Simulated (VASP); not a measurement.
# K (C2/m) in VASP: a series of runs

The runs below take K through single point, with PBE.

Everything below comes from runs of VASP 6.6.1. Logs are shortened: lines on timing, memory, paths and dates and some standing lists are left out, and cuts for length are marked.

## 1. The cell of the first run

It takes space group C2/m (No. 12, monoclinic). Conventional cell: a = 8.215 Å, b = 4.625 Å, c = 11.859 Å, α = 90.00°, β = 103.35°, γ = 90.00°.

## 2. Single point, PBE (uniaxial strain along a: -2.0 %, then relaxed in part)

Input file INCAR:

```
SYSTEM = K
ALGO = Fast ; EDIFF = 1E-6
ENCUT = 520 ; GGA = PE
ISIF = 2 ; ISMEAR = 0
LASPH = .True. ; LCHARG = .False.
LREAL = .False. ; LWAVE = .False.
NBANDS = 50 ; NELM = 100
PREC = Accurate ; SIGMA = 0.1
```

Input file KPOINTS:

```
k-points
0
Gamma
  9 9 1
  0 0 0
```

Input file POSCAR:

```
K
1.0
    4.6250454692      0.0000000000      0.0000000000
   -2.3125227346      4.1075856167      0.0000000000
    0.0000000000      0.0000000000     34.6158316660
K
9
Direct
    0.0000000000      0.0000000000      0.0000000000
    0.0000000000      0.0000000000      0.7777896043
    0.3333333333      0.6666666667      0.8888770624
    0.6666666667      0.3333333333      0.3333333333
    0.6666666667      0.3333333333      0.1111229376
    0.0000000000      0.0000000000      0.2222103957
    0.3333333333      0.6666666667      0.6666666667
    0.3333333333      0.6666666667      0.4444562709
    0.6666666667      0.3333333333      0.5555437291
```

Potentials or basis: VASP PAW PBE potentials, release 64 (K_sv).

Command:

```
$ cat potpaw_PBE.64/K_sv/POTCAR > POTCAR
$ mpirun -np 1 vasp_std > vasp.out
```

OUTCAR:

```text
SYSTEM = K
   EDIFF = 1E-6
   ENCUT = 520
   GGA = PE
   ISIF = 2
   ISMEAR = 0
   LASPH = .True.
   LREAL = .False.
   NELM = 100
   PREC = Accurate

 ion  position               nearest neighbor table
   1  0.000  0.000  0.000-
   2  0.000  0.000  0.778-
   3  0.333  0.667  0.889-
   4  0.667  0.333  0.333-
   5  0.667  0.333  0.111-
   6  0.000  0.000  0.222-
   7  0.333  0.667  0.667-
   8  0.333  0.667  0.444-
   9  0.667  0.333  0.556-

  LATTYP: Found a base centered orthorhombic cell.
 ALAT       =     4.6250454692
 B/A-ratio  =     1.7762357772
 C/A-ratio  =     7.4844305632

  Lattice vectors:

 A1 = (   2.3125227346,  -4.1075856167,   0.0000000000)
 A2 = (   2.3125227346,   4.1075856167,   0.0000000000)
 A3 = (   0.0000000000,   0.0000000000,  34.6158316660)

Analysis of symmetry for initial positions (statically):
=====================================================================
 Subroutine PRICEL returns following result:

  LATTYP: Found a base centered monoclinic cell.
 ALAT       =     8.2151712338
 B/A-ratio  =     0.5629883221
 C/A-ratio  =     1.4435612245
 COS(beta)  =    -0.2309104228

  Lattice vectors:

 A1 = (   2.3125227346,  -4.1075856167,   0.0000000000)
 A2 = (  -2.3125227339,  -4.1075856171,  -0.0000000035)
 A3 = (  -0.0000000002,   2.7383904113, -11.5386105542)

   3 primitive cells build up your supercell.

 Routine SETGRP: Setting up the symmetry group for a
 base centered orthorhombic supercell.

 Subroutine GETGRP returns: Found  4 space group operations
 (whereof  4 operations were pure point group operations)
 out of a pool of  8 trial point group operations.

The static configuration has the point symmetry C_2h.

Analysis of symmetry for dynamics (positions and initial velocities):
=====================================================================
 Subroutine PRICEL returns following result:

  LATTYP: Found a base centered monoclinic cell.
 ALAT       =     8.2151712338
 B/A-ratio  =     0.5629883221
 C/A-ratio  =     1.4435612245
 COS(beta)  =    -0.2309104228

  Lattice vectors:

 A1 = (   2.3125227346,  -4.1075856167,   0.0000000000)
 A2 = (  -2.3125227339,  -4.1075856171,  -0.0000000035)
 A3 = (  -0.0000000002,   2.7383904113, -11.5386105542)

   3 primitive cells build up your supercell.

 Routine SETGRP: Setting up the symmetry group for a
 base centered orthorhombic supercell.

 Subroutine GETGRP returns: Found  4 space group operations
 (whereof  4 operations were pure point group operations)
 out of a pool of  8 trial point group operations.

The dynamic configuration has the point symmetry C_2h.

 Subroutine INISYM returns: Found  4 space group operations
 (whereof  4 operations are pure point group operations),
 and found     3 'primitive' translations

----------------------------------------------------------------------------------------

                                     Primitive cell

  volume of cell :     219.2079

  direct lattice vectors                    reciprocal lattice vectors
     2.312522735 -4.107585617  0.000000000     0.216214091 -0.121726008 -0.028888516
    -2.312522734 -4.107585617 -0.000000003    -0.216214091 -0.121726008 -0.028888516
    -0.000000000  2.738390411-11.538610554     0.000000000  0.000000000 -0.086665547

  length of vectors
     4.713811727  4.713811727 11.859102646     0.249800521  0.249800521  0.086665547

  position of ions in fractional coordinates (direct lattice)
     0.000000000  0.000000000  0.000000000
     0.222210396  0.222210396  0.666631187
     0.777789604  0.777789604  0.333368813

  ion indices of the primitive-cell ions
   primitive index   ion index
                 1           1
                 2           2
                 3           6

----------------------------------------------------------------------------------------

 KPOINTS: k-points

Automatic generation of k-mesh.
 Grid dimensions read from file:
 generate k-points for:    9    9    1

 Generating k-lattice:

  Cartesian coordinates                     Fractional coordinates (reciprocal lattice)
     0.024023788  0.013525112  0.000000000     0.111111111  0.000000000  0.000000000
     0.000000000  0.027050224  0.000000000     0.000000000  0.111111111  0.000000000
     0.000000000  0.000000000  0.028888516     0.000000000  0.000000000  1.000000000

  Length of vectors
     0.027569386  0.027050224  0.028888516

  Shift w.r.t. Gamma in fractional coordinates (k-lattice)
     0.000000000  0.000000000  0.000000000

 Subroutine IBZKPT returns following result:
 ===========================================

 Found     25 irreducible k-points:

 Following reciprocal coordinates:
            Coordinates               Weight
  0.000000  0.000000  0.000000      1.000000
  0.111111  0.000000  0.000000      4.000000
  0.222222  0.000000  0.000000      4.000000
  0.333333  0.000000  0.000000      4.000000
  0.444444  0.000000  0.000000      4.000000
  0.000000  0.111111  0.000000      2.000000
[... 16 lines left out ...]
  0.333333  0.333333  0.000000      2.000000
  0.000000  0.444444  0.000000      2.000000
   k-points           NKPTS =     25   k-points in BZ     NKDIM =     25   number of bands    NBANDS=     50
   number of dos      NEDOS =    301   number of ions     NIONS =      9
   total plane-waves  NPLWV = 349920
   dimension x,y,z NGX =    36 NGY =   36 NGZ =  270
   dimension x,y,z NGXF=    72 NGYF=   72 NGZF=  540
   ions per type =               9
   NGX,Y,Z   is equivalent  to a cutoff of  12.94, 12.70, 12.97 a.u.
   NGXF,Y,Z  is equivalent  to a cutoff of  25.88, 25.39, 25.93 a.u.
 SYSTEM =  K
   PREC   = accura    normal or accurate (medium, high low for compatibility)
   ISTART =      0    job   : 0-new  1-cont  2-samecut
   ICHARG =      2    charge: 1-file 2-atom 10-const
   ISPIN  =      1    spin polarized calculation?
   LNONCOLLINEAR =      F non collinear calculations
   LSORBIT =      F    spin-orbit coupling
   LASPH  =      T    aspherical Exc in radial PAW
   ENCUT  =  520.0 eV  38.22 Ry    6.18 a.u.   8.60  8.76 64.36*2*pi/ulx,y,z
   NELM   =    100;   NELMIN=  2; NELMDL= -5     # of ELM steps
   EDIFF  = 0.1E-05   stopping-criterion for ELM
   LREAL  =      F    real-space projection
   EDIFFG = 0.1E-04   stopping-criterion for IOM
   NSW    =      0    number of steps for IOM
   IBRION =     -1    ionic relax: 0-MD 1-quasi-New 2-CG
   NFREE  =      0    steps in history (QN), initial steepest desc. (CG)
   ISIF   =      2    stress and relaxation
   ISYM   =      2    0-nonsym 1-usesym 2-fastsym
   POTIM  = 0.5000    time-step for ionic-motion
   TEBEG  =    0.0;   TEEND  =   0.0 temperature during run
   PSTRESS=    0.0 pullay stress
   NELECT =      81.0000    total number of electrons
   NUPDOWN=      -1.0000    fix difference up-down
   EMIN   =  10.00;   EMAX   =-10.00  energy-range for DOS
   EFERMI =   0.00;   METHOD = LEGACY
   ISMEAR =     0;   SIGMA  =   0.10  broadening in eV -4-tet -1-fermi 0-gaus
   EFERMI_NEDOS =   21; number of points for ismear=-14 and -15
   IALGO  =     68    algorithm
   IMIX   =      4    mixing-type and parameters
     AMIX     =   0.40;   BMIX     =  1.00
     AMIX_MAG =   1.60;   BMIX_MAG =  1.00
  volume/ion in A,a.u.               =      73.07       493.10
  Fermi-wavevector in a.u.,A,eV,Ry     =   0.814537  1.539251  9.027060  0.663470
  Thomas-Fermi vector in A             =   1.924462
   LORBIT       =      0    0 simple, 1 ext, 2 COOP (PROOUT), +10 PAW based schemes
   GGA     = PE    functional components
   LHFCALC =     F    Hartree Fock is set to
   AEXX    =    0.0000 exact exchange contribution
   IVDW    =     0    specifies the selected vdW correction
   LEPSILON=     F    determine dielectric tensor
   LRPA    =     F    only Hartree local field effects (RPA)
 non-spin polarized calculation
 RMM-DIIS sequential band-by-band and
 Gauss-broadening in eV      SIGMA  =   0.10
  energy-cutoff  :      520.00
  volume of cell :      657.62
 maximum number of plane-waves:     17774
   NGX = 17   NGY = 17   NGZ =129

 number of electron      81.0000005 magnetization

 Free energy of the ion-electron system (eV)
  ---------------------------------------------------
  ext. energy  EPLUGINS =         0.00000000
  ---------------------------------------------------
  free energy    TOTEN  =        -9.43959604 eV

  energy without entropy =       -9.40920991  energy(sigma->0) =       -9.42440298

 E-fermi :  -0.0945     XC(G=0):  -5.6663

 val. band max:       -0.1752249492   @ k =  -0.4444   0.1111   0.0000
 cond. band min:      -0.0716696525   @ k =   0.0000   0.1111   0.0000
 fundamental gap:      0.1035552966
 Fermi energy:        -0.0945417633

 k-point     1 :       0.0000    0.0000    0.0000
  band No.  band energies     occupation
      1     -32.2292      2.00000
      2     -32.2287      2.00000
      3     -32.2287      2.00000
      4     -32.2276      2.00000
      5     -32.2276      2.00000
      6     -32.2264      2.00000
[... 42 lines left out ...]
     49       1.8648      0.00000
     50       2.8630      0.00000

 k-point     2 :       0.1111    0.0000    0.0000
  band No.  band energies     occupation
      1     -32.2287      2.00000
      2     -32.2283      2.00000
      3     -32.2283      2.00000
      4     -32.2273      2.00000
      5     -32.2273      2.00000
      6     -32.2261      2.00000
[... 42 lines left out ...]
     49       1.9301      0.00000
     50       2.8824      0.00000

 k-point     3 :       0.2222    0.0000    0.0000
  band No.  band energies     occupation
      1     -32.2276      2.00000
      2     -32.2273      2.00000
      3     -32.2273      2.00000
      4     -32.2264      2.00000
      5     -32.2264      2.00000
      6     -32.2255      2.00000
[... 1102 lines left out ...]
     49       1.2137      0.00000
     50       1.2277      0.00000

 k-point    24 :       0.0000    0.4444    0.0000
  band No.  band energies     occupation
      1     -32.2257      2.00000
      2     -32.2256      2.00000
      3     -32.2254      2.00000
      4     -32.2252      2.00000
      5     -32.2249      2.00000
      6     -32.2248      2.00000
[... 42 lines left out ...]
     49       1.1830      0.00000
     50       1.3201      0.00000

 [... further k-points ...]

------------------------ aborting loop because EDIFF is reached ----------------------------------------

  FORCE on cell =-STRESS in cart. coord.  units (eV):
  Direction    XX          YY          ZZ          XY          YZ          ZX
  --------------------------------------------------------------------------------------
  -------------------------------------------------------------------------------------
  Total        0.4201535     -0.1288473      0.1544234      0.0000000      0.0373536      0.0000000
  in kB        1.0236256     -0.3139123      0.3762239      0.0000000      0.0910050      0.0000000
  external PRESSURE =       0.3619791 kB  Pullay stress =       0.0000000 kB

 VOLUME and BASIS-vectors are now :
 -----------------------------------------------------------------------------
  energy-cutoff  :      520.00
  volume of cell :      657.62
      direct lattice vectors                 reciprocal lattice vectors
     4.625045469  0.000000000  0.000000000     0.216214091  0.121726008  0.000000000
    -2.312522735  4.107585617  0.000000000     0.000000000  0.243452016  0.000000000
     0.000000000  0.000000000 34.615831666     0.000000000  0.000000000  0.028888516

 POSITION                                       TOTAL-FORCE (eV/Angst)
 -----------------------------------------------------------------------------------
      0.00000      0.00000      0.00000        -0.000000      0.000000     -0.000000
      0.00000      0.00000     26.92383        -0.000000      0.006404     -0.000183
     -0.00000      2.73839     30.76922         0.000000     -0.006404      0.000183
      2.31252      1.36920     11.53861         0.000000      0.000000     -0.000000
      2.31252      1.36920      3.84661        -0.000000      0.006404     -0.000183
      0.00000      0.00000      7.69200         0.000000     -0.006404      0.000183
     -0.00000      2.73839     23.07722        -0.000000      0.000000     -0.000000
     -0.00000      2.73839     15.38522        -0.000000      0.006404     -0.000183
      2.31252      1.36920     19.23061         0.000000     -0.006404      0.000183
 -----------------------------------------------------------------------------------
    total drift:                                0.000000      0.000000      0.000000

  FREE ENERGIE OF THE ION-ELECTRON SYSTEM (eV)
  ---------------------------------------------------
  free  energy   TOTEN  =        -9.4395960415 eV

  energy  without entropy=       -9.4092099125  energy(sigma->0) =       -9.42440298
```

It took 14 min on 1 thread of Intel Xeon Platinum 8559C (Emerald Rapids), shared host; peak memory 1 GiB.

What came out:

```
Free energy   : -9.4396 eV
Pressure      : 0.0 GPa
Largest force : 0.006 eV/Å
```

Forces in eV/Å, atoms in the order of the input:
```
K    0.000  0.000  0.000
K    0.000  0.006  0.000
K    0.000 -0.006  0.000
K    0.000  0.000  0.000
K    0.000  0.006  0.000
K    0.000 -0.006  0.000
K    0.000  0.000  0.000
K    0.000  0.006  0.000
K    0.000 -0.006  0.000
```

Levels at points of the mesh, in eV from the Fermi level:
| k point | band 39 | band 40 | band 41 | band 42 | band 43 | band 44 |
| --- | --- | --- | --- | --- | --- | --- |
| (0.00, 0.00, 0.00) | -2.03 | -1.61 | -1.61 | -0.94 | -0.94 | -0.09 |

Caveat: the cell differs from its parent crystal (uniaxial strain along a: -2.0 %, then relaxed in part).

## 3. Single point, PBE (uniaxial strain along a: +2.0 %)

Input file INCAR:

```
PREC = Accurate
ENCUT = 520
EDIFF = 1E-6
ISMEAR = 0
SIGMA = 0.1
LREAL = F
LASPH = T
NELM = 100
ALGO = Fast
ISIF = 2
LWAVE = F
LCHARG = F
GGA = PE
NBANDS = 50
```

Input file KPOINTS:

```
Automatic mesh
0
Gamma
  9 9 1
```

POSCAR: that of step 2 with these lines changed.

```diff
@@ -2,5 +2,5 @@
 1.0
-    4.6250454692      0.0000000000      0.0000000000
-   -2.3125227346      4.1075856167      0.0000000000
-    0.0000000000      0.0000000000     34.6158316660
+    4.8138228353      0.0000000000      0.0000000000
+   -2.4069114176      4.0667141180      0.0000000000
+    0.0000000000      0.0000000000     34.2713955301
 K
```

Potentials or basis: VASP PAW PBE potentials, release 64 (K_sv).

Command:

```
$ cat potpaw_PBE.64/K_sv/POTCAR > POTCAR
$ mpirun -np 1 vasp_std > vasp.out
```

It took 16 min on 1 thread of Intel Xeon 6975P-C (Granite Rapids), shared host; peak memory 0.99 GiB.

It converged, with:

```
Free energy   : -9.4373 eV
Pressure      : 0.0 GPa
Largest force : 0.007 eV/Å
```

Forces on the atoms (eV/Å):
```
K    0.000  0.000  0.000
K    0.000 -0.007  0.000
K    0.000  0.007  0.000
K    0.000  0.000  0.000
K    0.000 -0.007  0.000
K    0.000  0.007  0.000
K    0.000  0.000  0.000
K    0.000 -0.007  0.000
K    0.000  0.007  0.000
```

Stress tensor (GPa, compression positive):
```
-0.11  0.00  0.00
 0.00 -0.02 -0.01
 0.00 -0.01  0.03
```

Levels at points of the mesh, in eV from the Fermi level:
| k point | band 39 | band 40 | band 41 | band 42 | band 43 | band 44 |
| --- | --- | --- | --- | --- | --- | --- |
| (0.00, 0.00, 0.00) | -2.01 | -1.58 | -1.58 | -0.90 | -0.90 | -0.03 |

Caveat: the cell differs from its parent crystal (uniaxial strain along a: +2.0 %).
